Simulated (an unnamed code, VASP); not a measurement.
# Two plane-wave programs on GaN

```
Ga N
1.0
     4.50700    0.00000    0.00000
     0.00000   -4.50700    0.00000
     0.00000    0.00000   -4.50700
Ga N
4 4
Direct
  0.08415 0.48864 0.58650
  0.51568 0.01246 0.52127
  0.53485 0.60510 0.90996
  0.07527 0.99935 0.89284
  0.65903 0.79145 0.73783
  0.20098 0.23849 0.68465
  0.23251 0.67067 0.28797
  0.69753 0.19385 0.37900
```

Change from the starting cell: all atoms moved at random (sigma 0.3 Å a component).

Alike in both runs: task single point; functional PBE; k mesh 6 × 6 × 6; occupations gaussian, width 0.05 eV; no spin polarisation.

|  | VASP | unnamed code |
| --- | --- | --- |
| version | VASP 6.6.1 | unnamed code |
| potentials or method | VASP PAW PBE potentials, release 64 (Ga_d, N), cutoff 520 eV | scalar-relativistic, plane waves, PAW |
| valence electrons in the cell | 72 | 72 |

|  | VASP | unnamed code | unnamed code less VASP |
| --- | --- | --- | --- |
| gap on the k mesh at the Fermi level (eV) | none | none | - |
| rms of the force components (eV/Å) | 21.481 | 21.402 | -0.0799 |

Atom by atom the forces differ by 0.281 eV/Å (rms over components). A gap of «none» marks a metal or a gap that the smearing closes. With one functional, cell and mesh, what is left measures potentials, basis and numerics.

Time and hardware:

- unnamed code: 32 s of wall time on 1 thread of an Intel Xeon Platinum 8488C (Sapphire Rapids), started by `dft run input.yaml --threads 1 --pin off --max-ram 2560MiB --backend cpu --events-out ev --progress --plain --runs-dir out`.

Each time is that of a single run on a host shared with other jobs, which can slow it. A run may also have computed things that aren't shown. The unnamed code was a development build.
